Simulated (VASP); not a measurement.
Set up this calculation in VASP 6.6.1, as the native input.

| Item | Value |
| --- | --- |
| Task | single point |
| Functional | PBE |
| Potentials or basis | VASP PAW PBE potentials, release 64 (Zn, Se) |
| Cutoff | 500 eV |
| k mesh | 6 × 6 × 6 |
| Occupations | gaussian, width 0.02 eV |
| Spin | no spin polarisation |
| Dipole correction | no |
| Further INCAR settings | ALGO = Normal; EDIFF = 1e-06; NBANDS = 16 |

The structure of ZnSe lies in POSCAR:

```
ZnSe
1.0
    0.0000000000      2.8338000000      2.8338000000
    2.8338000000      0.0000000000      2.8338000000
    2.8338000000      2.8338000000      0.0000000000
Zn Se
1 1
Direct
    0.0000000000      0.0000000000      0.0000000000
    0.2500000000      0.2500000000      0.2500000000
```

The input as run:

INCAR

```
PREC     = Accurate       # precision mode
ENCUT    = 500            # plane-wave cutoff, eV
EDIFF    = 1E-6           # SCF threshold, eV
ISMEAR   = 0              # smearing method
SIGMA    = 0.02           # smearing width, eV
LREAL    = F              # projectors in reciprocal space
LASPH    = T              # aspherical terms in the spheres
NELM     = 120            # most SCF steps
ALGO     = Normal         # electronic algorithm
ISIF     = 2              # what is computed and relaxed
LWAVE    = F              # write WAVECAR
LCHARG   = F              # write CHGCAR
GGA      = PE             # functional
NBANDS   = 16             # bands
GGA_COMPAT= F
```

KPOINTS

```
regular mesh
0
Gamma
  6 6 6
```

Potentials or basis: VASP PAW PBE potentials, release 64 (Zn, Se).

Command:

```bash
$ cat potpaw_PBE.64/Zn/POTCAR potpaw_PBE.64/Se/POTCAR > POTCAR
$ mpirun -np 1 vasp_std > vasp.out
```

Results of the run:

The pressure is 2.4 GPa. The band gap on the k mesh is 1.29 eV.

Run time: 14 s on 1 thread of Intel(R) Xeon(R) Processor (Emerald Rapids), on a shared host, peak memory 0.17 GiB.
